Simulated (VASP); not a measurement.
# BN (Imm2) in VASP: a series of runs

Runs on BN. Level: r2SCAN. Tasks: single point.

Everything below comes from runs of VASP 6.6.1. Logs are shortened: lines on timing, memory, paths and dates and some standing lists are left out, and cuts for length are marked.

**1. The cell of the first run**

The structure is orthorhombic, space group Imm2 (No. 44). The conventional cell has a = 2.514 Å, b = 2.591 Å, c = 3.610 Å, α = 90.00°, β = 90.00°, γ = 90.00°. Within 2.1 Å of B (site symmetry mm2) lie 4 N at 1.55 to 1.58 Å. Within 2.1 Å of N (site symmetry mm2) lie 4 B at 1.55 to 1.58 Å.

**2. Single point, r2SCAN (strain -0.0300 x Voigt [0, 0, 0, 0, 0, 1])**

File POSCAR:

```
BN
1.0
   -0.0270722063      1.8048137558      1.8048137558
    1.8048137558     -0.0270722063      1.8048137558
    1.7777415495      1.7777415495      0.0000000000
B N
1 1
Direct
    0.0000000000      0.0000000000      0.0000000000
    0.7500000000      0.7500000000      0.7500000000
```

File INCAR.step1:

```
SYSTEM = BN
PREC = Accurate ; ENCUT = 1460
ISMEAR = 0 ; SIGMA = 0.05
LREAL = .FALSE. ; LASPH = .TRUE.
NELM = 120 ; NBANDS = 11
GGA = PE ; ALGO = Normal
EDIFF = 1E-5 ; LWAVE = .TRUE.
LCHARG = .FALSE. ; GGA_COMPAT = .FALSE.
```

File INCAR.step2:

```
SYSTEM = BN
PREC = Accurate ; ENCUT = 1460
EDIFF = 1E-6 ; ISMEAR = 0
SIGMA = 0.05 ; LREAL = .FALSE.
LASPH = .TRUE. ; NELM = 120
ALGO = Normal ; ISIF = 2
LWAVE = .FALSE. ; LCHARG = .TRUE.
METAGGA = R2SCAN ; LMIXTAU = .TRUE.
LELF = .TRUE. ; LVHAR = .TRUE.
NBANDS = 11 ; ISTART = 1
GGA_COMPAT = .FALSE.
```

File KPOINTS:

```
Automatic mesh
0
G
  12 12 12
  0 0 0
```

Potentials or basis: VASP PAW PBE potentials, release 64 (B_h, N_h).

On the command line:

```console
$ cat potpaw_PBE.64/B_h/POTCAR potpaw_PBE.64/N_h/POTCAR > POTCAR
$ cp INCAR.step1 INCAR
$ mpirun -np 1 vasp_std > vasp.out
$ cp INCAR.step2 INCAR
$ mpirun -np 1 vasp_std > vasp.out
```

OUTCAR:

```text
SYSTEM = BN
   PREC = Accurate
   ENCUT = 1460
   EDIFF = 1E-6
   ISMEAR = 0
   LREAL = .FALSE.
   LASPH = .TRUE.
   NELM = 120
   ISIF = 2
   METAGGA = R2SCAN
   ISTART = 1

 ion  position               nearest neighbor table
   1  0.000  0.000  0.000-
   2  0.750  0.750  0.750-

  LATTYP: Found a body centered orthorhombic cell.
 ALAT       =     2.5141062097
 B/A-ratio  =     1.0304568527
 C/A-ratio  =     1.4357498095

  Lattice vectors:

 A1 = (   0.0270722063,  -1.8048137558,  -1.8048137558)
 A2 = (  -0.0270722063,   1.8048137558,  -1.8048137558)
 A3 = (   1.8048137558,  -0.0270722063,   1.8048137558)

Analysis of symmetry for initial positions (statically):
=====================================================================
 Subroutine PRICEL returns:
 Original cell was already a primitive cell.

 Routine SETGRP: Setting up the symmetry group for a
 body centered orthorhombic supercell.

 Subroutine GETGRP returns: Found  4 space group operations
 (whereof  4 operations were pure point group operations)
 out of a pool of  8 trial point group operations.

The static configuration has the point symmetry C_2v.

Analysis of symmetry for dynamics (positions and initial velocities):
=====================================================================
 Subroutine PRICEL returns:
 Original cell was already a primitive cell.

 Routine SETGRP: Setting up the symmetry group for a
 body centered orthorhombic supercell.

 Subroutine GETGRP returns: Found  4 space group operations
 (whereof  4 operations were pure point group operations)
 out of a pool of  8 trial point group operations.

The dynamic configuration has the point symmetry C_2v.

 Subroutine INISYM returns: Found  4 space group operations
 (whereof  4 operations are pure point group operations),
 and found     1 'primitive' translations

----------------------------------------------------------------------------------------

                                     Primitive cell

  volume of cell :      11.7552

  direct lattice vectors                    reciprocal lattice vectors
    -0.027072206  1.804813756  1.804813756    -0.272942754  0.272942754  0.277036896
     1.804813756 -0.027072206  1.804813756     0.272942754 -0.272942754  0.277036896
     1.777741549  1.777741549  0.000000000     0.281255732  0.281255732 -0.277036896

  length of vectors
     2.552535659  2.552535659  2.514106210     0.475126231  0.475126231  0.484725711

  position of ions in fractional coordinates (direct lattice)
     0.000000000  0.000000000  0.000000000
     0.750000000  0.750000000  0.750000000

  ion indices of the primitive-cell ions
   primitive index   ion index
                 1           1
                 2           2

----------------------------------------------------------------------------------------

 KPOINTS: Automatic mesh

Automatic generation of k-mesh.
 Grid dimensions read from file:
 generate k-points for:   12   12   12

 Generating k-lattice:

  Cartesian coordinates                     Fractional coordinates (reciprocal lattice)
    -0.022745230  0.022745230  0.023086408     0.083333333  0.000000000  0.000000000
     0.022745230 -0.022745230  0.023086408     0.000000000  0.083333333  0.000000000
     0.023437978  0.023437978 -0.023086408     0.000000000  0.000000000  0.083333333

  Length of vectors
     0.039593853  0.039593853  0.040393809

  Shift w.r.t. Gamma in fractional coordinates (k-lattice)
     0.000000000  0.000000000  0.000000000

 Subroutine IBZKPT returns following result:
 ===========================================

 Found    280 irreducible k-points:

 Following reciprocal coordinates:
            Coordinates               Weight
  0.000000  0.000000  0.000000      1.000000
  0.083333 -0.000000  0.000000      4.000000
  0.166667 -0.000000  0.000000      4.000000
  0.250000 -0.000000  0.000000      4.000000
  0.333333 -0.000000  0.000000      4.000000
  0.416667 -0.000000  0.000000      4.000000
[... 16 lines left out ...]
  0.500000  0.166667  0.000000      4.000000
 -0.416667  0.166667  0.000000      4.000000
 [... further k-points ...]
   k-points           NKPTS =    280   k-points in BZ     NKDIM =    280   number of bands    NBANDS=     11
   number of dos      NEDOS =    301   number of ions     NIONS =      2
   total plane-waves  NPLWV =  32768
   dimension x,y,z NGX =    32 NGY =   32 NGZ =   32
   dimension x,y,z NGXF=    64 NGYF=   64 NGZF=   64
   ions per type =               1   1
   NGX,Y,Z   is equivalent  to a cutoff of  20.84, 20.84, 21.16 a.u.
   NGXF,Y,Z  is equivalent  to a cutoff of  41.68, 41.68, 42.32 a.u.
 SYSTEM =  BN
   PREC   = accura    normal or accurate (medium, high low for compatibility)
   ISTART =      1    job   : 0-new  1-cont  2-samecut
   ICHARG =      0    charge: 1-file 2-atom 10-const
   ISPIN  =      1    spin polarized calculation?
   LNONCOLLINEAR =      F non collinear calculations
   LSORBIT =      F    spin-orbit coupling
   LASPH  =      T    aspherical Exc in radial PAW
   ENCUT  = 1460.0 eV 107.31 Ry   10.36 a.u.   7.95  7.95  7.83*2*pi/ulx,y,z
   NELM   =    120;   NELMIN=  2; NELMDL=  0     # of ELM steps
   EDIFF  = 0.1E-05   stopping-criterion for ELM
   LREAL  =      F    real-space projection
   EDIFFG = 0.1E-04   stopping-criterion for IOM
   NSW    =      0    number of steps for IOM
   IBRION =     -1    ionic relax: 0-MD 1-quasi-New 2-CG
   NFREE  =      0    steps in history (QN), initial steepest desc. (CG)
   ISIF   =      2    stress and relaxation
   ISYM   =      2    0-nonsym 1-usesym 2-fastsym
   POTIM  = 0.5000    time-step for ionic-motion
   TEBEG  =    0.0;   TEEND  =   0.0 temperature during run
   PSTRESS=    0.0 pullay stress
   NELECT =       8.0000    total number of electrons
   NUPDOWN=      -1.0000    fix difference up-down
   EMIN   =  10.00;   EMAX   =-10.00  energy-range for DOS
   EFERMI =   0.00;   METHOD = LEGACY
   ISMEAR =     0;   SIGMA  =   0.05  broadening in eV -4-tet -1-fermi 0-gaus
   EFERMI_NEDOS =   21; number of points for ismear=-14 and -15
   IALGO  =     38    algorithm
   IMIX   =      4    mixing-type and parameters
     AMIX     =   0.40;   BMIX     =  1.00
     AMIX_MAG =   1.60;   BMIX_MAG =  1.00
  volume/ion in A,a.u.               =       5.88        39.66
  Fermi-wavevector in a.u.,A,eV,Ry     =   1.439997  2.721200 28.212935  2.073592
  Thomas-Fermi vector in A             =   2.558791
   LORBIT       =      0    0 simple, 1 ext, 2 COOP (PROOUT), +10 PAW based schemes
   METAGGA = R2SCAN    functional components
   LHFCALC =     F    Hartree Fock is set to
   AEXX    =    0.0000 exact exchange contribution
   IVDW    =     0    specifies the selected vdW correction
   LEPSILON=     F    determine dielectric tensor
   LRPA    =     F    only Hartree local field effects (RPA)
 non-spin polarized calculation
 Gauss-broadening in eV      SIGMA  =   0.05
  energy-cutoff  :     1460.00
  volume of cell :       11.76
 maximum number of plane-waves:      1508
   NGX = 15   NGY = 15   NGZ = 15

 number of electron       8.0000000 magnetization

 Free energy of the ion-electron system (eV)
  ---------------------------------------------------
  ext. energy  EPLUGINS =         0.00000000
  ---------------------------------------------------
  free energy    TOTEN  =       -19.18850817 eV

  energy without entropy =      -19.18850817  energy(sigma->0) =      -19.18850817

 E-fermi :   9.2426     XC(G=0): -13.7809

 val. band max:        9.0525476694   @ k =   0.0000   0.0000   0.0000
 cond. band min:      13.9289923923   @ k =   0.5000   0.5000   0.0000
 fundamental gap:      4.8764447229
 Fermi energy:         9.2425740747

 k-point     1 :       0.0000    0.0000    0.0000
  band No.  band energies     occupation
      1     -12.3507      2.00000
      2       8.9307      2.00000
      3       8.9777      2.00000
      4       9.0525      2.00000
      5      18.1540      0.00000
      6      18.3340      0.00000
      7      18.9826      0.00000
      8      20.3727      0.00000
      9      35.2203      0.00000
     10      37.7477      0.00000
     11      37.7759      0.00000

 k-point     2 :       0.0833   -0.0000    0.0000
  band No.  band energies     occupation
      1     -12.1792      2.00000
      2       7.9531      2.00000
      3       8.7929      2.00000
      4       8.8741      2.00000
      5      18.4329      0.00000
      6      18.8205      0.00000
      7      19.2530      0.00000
      8      20.7624      0.00000
      9      34.9925      0.00000
     10      35.6860      0.00000
     11      35.9126      0.00000

 k-point     3 :       0.1667   -0.0000    0.0000
  band No.  band energies     occupation
      1     -11.6717      2.00000
      2       5.7161      2.00000
      3       8.3746      2.00000
      4       8.4343      2.00000
      5      18.9708      0.00000
      6      19.5736      0.00000
      7      19.8836      0.00000
      8      21.9758      0.00000
      9      33.9178      0.00000
     10      34.4322      0.00000
     11      34.6158      0.00000

 k-point     4 :       0.2500   -0.0000    0.0000
  band No.  band energies     occupation
      1     -10.8550      2.00000
      2       3.1338      2.00000
      3       7.8880      2.00000
      4       7.9181      2.00000
      5      19.4377      0.00000
      6      20.1442      0.00000
      7      20.4871      0.00000
      8      23.4244      0.00000
      9      33.4292      0.00000
     10      34.1087      0.00000
     11      34.1202      0.00000

 k-point     5 :       0.3333   -0.0000    0.0000
  band No.  band energies     occupation
      1      -9.8001      2.00000
      2       0.6680      2.00000
      3       7.4705      2.00000
      4       7.4716      2.00000
      5      19.7366      0.00000
      6      20.4696      0.00000
      7      20.7973      0.00000
      8      24.5437      0.00000
      9      33.6649      0.00000
     10      34.4316      0.00000
     11      35.0407      0.00000
[... 211 lines left out ...]
 k-point    21 :       0.3333    0.1667    0.0000
  band No.  band energies     occupation
      1      -9.9228      2.00000
      2       2.4440      2.00000
      3       6.3123      2.00000
      4       6.4316      2.00000
      5      17.8755      0.00000
      6      22.0250      0.00000
      7      22.6083      0.00000
      8      22.9677      0.00000
      9      29.6217      0.00000
     10      37.0992      0.00000
     11      38.7464      0.00000

 k-point    22 :       0.4167    0.1667    0.0000
  band No.  band energies     occupation
      1      -8.8602      2.00000
      2       0.2993      2.00000
      3       5.7901      2.00000
      4       6.1104      2.00000
      5      18.4213      0.00000
      6      22.2862      0.00000
      7      23.0581      0.00000
      8      23.3750      0.00000
      9      30.6335      0.00000
     10      36.8637      0.00000
     11      39.2243      0.00000

 k-point    23 :       0.5000    0.1667    0.0000
  band No.  band energies     occupation
      1      -7.9348      2.00000
      2      -1.2294      2.00000
      3       5.1800      2.00000
      4       6.1650      2.00000
      5      18.8488      0.00000
      6      22.2874      0.00000
      7      22.8231      0.00000
      8      24.7414      0.00000
      9      31.0235      0.00000
     10      36.9979      0.00000
     11      38.4442      0.00000

 k-point    24 :      -0.4167    0.1667    0.0000
  band No.  band energies     occupation
      1      -7.7952      2.00000
      2      -1.4337      2.00000
      3       4.7397      2.00000
      4       6.4647      2.00000
      5      19.3248      0.00000
      6      22.1899      0.00000
      7      22.4395      0.00000
      8      25.6073      0.00000
      9      31.2288      0.00000
     10      36.0281      0.00000
     11      37.1589      0.00000

 [... further k-points ...]

------------------------ aborting loop because EDIFF is reached ----------------------------------------

  FORCE on cell =-STRESS in cart. coord.  units (eV):
  Direction    XX          YY          ZZ          XY          YZ          ZX
  --------------------------------------------------------------------------------------
  -------------------------------------------------------------------------------------
  Total        0.0116535      0.0116535     -0.0234888      1.0324775      0.0000000      0.0000000
  in kB        1.5883170      1.5883170     -3.2014170    140.7219160      0.0000000      0.0000000
  external PRESSURE =      -0.0082610 kB  Pullay stress =       0.0000000 kB

 VOLUME and BASIS-vectors are now :
 -----------------------------------------------------------------------------
  energy-cutoff  :     1460.00
  volume of cell :       11.76
      direct lattice vectors                 reciprocal lattice vectors
    -0.027072206  1.804813756  1.804813756    -0.272942754  0.272942754  0.277036896
     1.804813756 -0.027072206  1.804813756     0.272942754 -0.272942754  0.277036896
     1.777741549  1.777741549  0.000000000     0.281255732  0.281255732 -0.277036896

 POSITION                                       TOTAL-FORCE (eV/Angst)
 -----------------------------------------------------------------------------------
      0.00000      0.00000      0.00000         0.000000      0.000000      0.024963
      2.66661      2.66661      2.70722         0.000000      0.000000     -0.024963
 -----------------------------------------------------------------------------------
    total drift:                                0.000000      0.000000      0.000545

  FREE ENERGIE OF THE ION-ELECTRON SYSTEM (eV)
  ---------------------------------------------------
  free  energy   TOTEN  =       -19.1885081704 eV

  energy  without entropy=      -19.1885081704  energy(sigma->0) =      -19.18850817
```

Run time: 4.2 min. Hardware: 1 thread of Intel Xeon Platinum 8375C at 2.90GHz (Ice Lake), shared host; peak memory 0.3 GiB.

What came out:

| Property | Result |
| --- | --- |
| Free energy | -19.1885 eV |
| Pressure | 0.0 GPa |
| Largest force | 0.025 eV/Å |
| Band gap on the k mesh | 4.88 eV (least direct gap 9.10 eV) |

Forces in eV/Å, atoms in the order of the input:
```
B    0.000  0.000  0.025
N    0.000  0.000 -0.025
```

Stress tensor (GPa, compression positive):
```
 0.16 14.07  0.00
14.07  0.16  0.00
 0.00  0.00 -0.32
```

Caveat: the cell differs from its parent crystal (strain -0.0300 x Voigt [0, 0, 0, 0, 0, 1]); the PAW data sets were made with another functional, which shifts forces and pressure a little. A k mesh can miss the band edges.

**3. Single point, r2SCAN (strain +0.0075 x Voigt [0, 0, 0, 0, 0, 1])**

File POSCAR:

```
BN
1.0
    0.0067680516      1.8048137558      1.8048137558
    1.8048137558      0.0067680516      1.8048137558
    1.8115818074      1.8115818074      0.0000000000
B N
1 1
Direct
    0.0000000000      0.0000000000      0.0000000000
    0.7500000000      0.7500000000      0.7500000000
```

File INCAR.step1:

```
PREC = Accurate ; ENCUT = 1460
ISMEAR = 0 ; SIGMA = 0.05
LREAL = F ; LASPH = T
NELM = 120 ; NBANDS = 11
GGA = PE ; ALGO = Normal
EDIFF = 1E-5 ; LWAVE = T
LCHARG = F ; GGA_COMPAT = F
```

File INCAR.step2:

```
PREC = Accurate ; ENCUT = 1460
EDIFF = 1E-6 ; ISMEAR = 0
SIGMA = 0.05 ; LREAL = F
LASPH = T ; NELM = 120
ALGO = Normal ; ISIF = 2
LWAVE = F ; LCHARG = F
METAGGA = R2SCAN ; LMIXTAU = T
NBANDS = 11 ; ISTART = 1
GGA_COMPAT = F
```

File KPOINTS:

```
Automatic mesh
0
Gamma
  12 12 12
```

Potentials or basis: VASP PAW PBE potentials, release 64 (B_h, N_h).

On the command line:

```console
$ cat potpaw_PBE.64/B_h/POTCAR potpaw_PBE.64/N_h/POTCAR > POTCAR
$ cp INCAR.step1 INCAR
$ mpirun -np 1 vasp_std > vasp.out
$ cp INCAR.step2 INCAR
$ mpirun -np 1 vasp_std > vasp.out
```

Wall time 9.5 min (1 thread of AMD EPYC 7R43 (Zen 3), shared host); peak memory 0.27 GiB.

It converged, with:

```
Free energy            : -19.2030 eV
Pressure               : -0.4 GPa
Largest force          : 0.006 eV/Å
Band gap on the k mesh : 4.98 eV (least direct gap 9.45 eV)
```

Forces in eV/Å, atoms in the order of the input:
```
B    0.000  0.000 -0.006
N    0.000  0.000  0.006
```

Stress tensor (GPa, compression positive):
```
-0.39 -3.51  0.00
-3.51 -0.39  0.00
 0.00  0.00 -0.42
```

Levels at points of the mesh, in eV from the valence-band top:
```
           k point  band 1  band 2  band 3  band 4  band 5  band 6  band 7  band 8  band 9
(0.00, 0.00, 0.00)  -21.35   -0.03   -0.02    0.00    9.45    9.54    9.66   11.14   26.21
(0.50, 0.00, 0.00)  -17.00  -11.12   -2.07   -2.06   10.75   11.41   11.53   16.45   24.92
(0.50, 0.50, 0.00)  -15.61   -9.36   -5.20   -5.05    4.98    9.83   19.33   19.35   22.26
(0.00, 0.00, 0.50)  -17.07  -11.14   -2.01   -2.00   10.89   11.48   11.58   16.44   24.96
(0.50, 0.00, 0.50)  -15.61   -9.36   -5.13   -5.13    4.98    9.83   19.33   19.34   22.27
```

Caveat: the cell differs from its parent crystal (strain +0.0075 x Voigt [0, 0, 0, 0, 0, 1]); the PAW data sets were made with another functional, which shifts forces and pressure a little.

**4. Single point, r2SCAN (strain -0.0600 x Voigt [0, 0, 0, 0, 0, 1])**

File POSCAR:

```
BN
1.0
   -0.0541444127      1.8048137558      1.8048137558
    1.8048137558     -0.0541444127      1.8048137558
    1.7506693431      1.7506693431      0.0000000000
B N
1 1
Direct
    0.0000000000      0.0000000000      0.0000000000
    0.7500000000      0.7500000000      0.7500000000
```

File INCAR.step1:

```
PREC = Accurate
ENCUT = 1460
ISMEAR = 0
SIGMA = 0.05
LREAL = F
LASPH = T
NELM = 120
NBANDS = 11
GGA = PE
ALGO = Normal
EDIFF = 1E-5
LWAVE = T
LCHARG = F
GGA_COMPAT = F
```

File INCAR.step2:

```
PREC = Accurate
ENCUT = 1460
EDIFF = 1E-6
ISMEAR = 0
SIGMA = 0.05
LREAL = F
LASPH = T
NELM = 120
ALGO = Normal
ISIF = 2
LWAVE = F
LCHARG = F
METAGGA = R2SCAN
LMIXTAU = T
NBANDS = 11
ISTART = 1
GGA_COMPAT = F
```

File KPOINTS:

```
regular mesh
0
Gamma
  12 12 12
```

On the command line:

```console
$ cat potpaw_PBE.64/B_h/POTCAR potpaw_PBE.64/N_h/POTCAR > POTCAR
$ cp INCAR.step1 INCAR
$ mpirun -np 1 vasp_std > vasp.out
$ cp INCAR.step2 INCAR
$ mpirun -np 1 vasp_std > vasp.out
```

It took 5.4 min on 1 thread of Intel Xeon Platinum 8259CL at 2.50GHz (Skylake/Cascade Lake), shared host; peak memory 0.29 GiB.

The run converged. Its results:

```
Free energy            : -19.1419 eV
Pressure               : 1.3 GPa
Largest force          : 0.053 eV/Å
Band gap on the k mesh : 4.64 eV (least direct gap 8.64 eV)
```

Forces on the atoms (eV/Å):
```
B    0.000  0.000  0.053
N    0.000  0.000 -0.053
```

Stress tensor (GPa, compression positive):
```
 1.93 28.23  0.00
28.23  1.93  0.00
 0.00  0.00  0.01
```

Levels at points of the mesh, in eV from the valence-band top:
```
           k point  band 1  band 2  band 3  band 4  band 5  band 6  band 7  band 8  band 9
(0.00, 0.00, 0.00)  -21.49   -0.25   -0.18    0.00    8.64    8.73   10.30   11.78   26.10
(0.50, 0.00, 0.00)  -17.43  -11.33   -1.92   -1.90   10.59   11.86   12.10   16.26   24.82
(0.50, 0.50, 0.00)  -15.78   -9.48   -5.80   -4.66    4.64   10.04   19.19   19.31   22.10
(0.00, 0.00, 0.50)  -16.90  -11.19   -2.45   -2.32    9.98   10.74   11.75   16.39   24.58
(0.50, 0.00, 0.50)  -15.73   -9.50   -5.24   -5.22    4.87    9.72   18.85   19.11   22.56
```

Caveat: the cell differs from its parent crystal (strain -0.0600 x Voigt [0, 0, 0, 0, 0, 1]); the PAW data sets were made with another functional, which shifts forces and pressure a little. A k mesh can miss the band edges.

(Part 1 of 2 ends here.)
